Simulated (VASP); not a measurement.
A run of VASP 6.6.1:

File INCAR:

```
  PREC = Accurate
  ENCUT = 500
  EDIFF = 1E-6
  ISMEAR = -1
  SIGMA = 0.03
  LREAL = F
  LASPH = T
  NELM = 120
  ALGO = Normal
  ISIF = 2
  LWAVE = F
  LCHARG = T
  GGA = PS
  LELF = T
  LVHAR = T
  NBANDS = 21
  GGA_COMPAT = F
```

File KPOINTS:

```
regular mesh
0
Gamma
  6 6 6
```

POSCAR

```
InBi
1.0
    0.0000000000      3.3633030246      3.3633030246
    3.3633030246      0.0000000000      3.3633030246
    3.3633030246      3.3633030246      0.0000000000
In Bi
1 1
Direct
    0.0000000000      0.0000000000      0.0000000000
    0.2500000000      0.2500000000      0.2500000000
```

Potentials or basis: VASP PAW PBE potentials, release 64 (In_d, Bi_d).

Launch:

```console
$ cat potpaw_PBE.64/In_d/POTCAR potpaw_PBE.64/Bi_d/POTCAR > POTCAR
$ mpirun -np 1 vasp_std > vasp.out
```

Hardware: 1 thread of Intel Xeon 8481C, with other jobs on the host.

Question: Estimate the wall time of this run.

Answer: Run time: 27 s on 1 thread of Intel Xeon 8481C, with other jobs on the host, peak memory 0.21 GiB. Counts: scf iterations 13, k points 16.
